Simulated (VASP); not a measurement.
A run of VASP 6.6.1 is set up as follows.

The input INCAR:

```
  PREC = Accurate
  ENCUT = 500
  EDIFF = 1E-6
  ISMEAR = 0
  SIGMA = 0.05
  LREAL = False
  LASPH = True
  NELM = 120
  ALGO = Normal
  ISIF = 2
  LWAVE = False
  LCHARG = False
  GGA = CA
  NBANDS = 11
  GGA_COMPAT = False
```

The input KPOINTS:

```
regular mesh
0
Gamma
  12 12 12
```

File POSCAR:

```
Sr
1.0
    0.0000000000      3.0400000000      3.0400000000
    3.0400000000      0.0000000000      3.0400000000
    3.0400000000      3.0400000000      0.0000000000
Sr
1
Direct
    0.0000000000      0.0000000000      0.0000000000
```

Potentials or basis: VASP PAW LDA potentials, release 64 (Sr_sv).

Launch:

```sh
$ cat potpaw_LDA.64/Sr_sv/POTCAR > POTCAR
$ mpirun -np 1 vasp_std > vasp.out
```

Task: Predict the pressure.

Result: -1.6 GPa.

Task: Estimate the band gap on the k mesh.

Result: Zero (bands 5 and 6 overlap by 0.05 eV).

The LDA single point behind this took 18 s of wall time on one MPI rank of Intel Xeon (Emerald Rapids). The host was shared with other jobs.
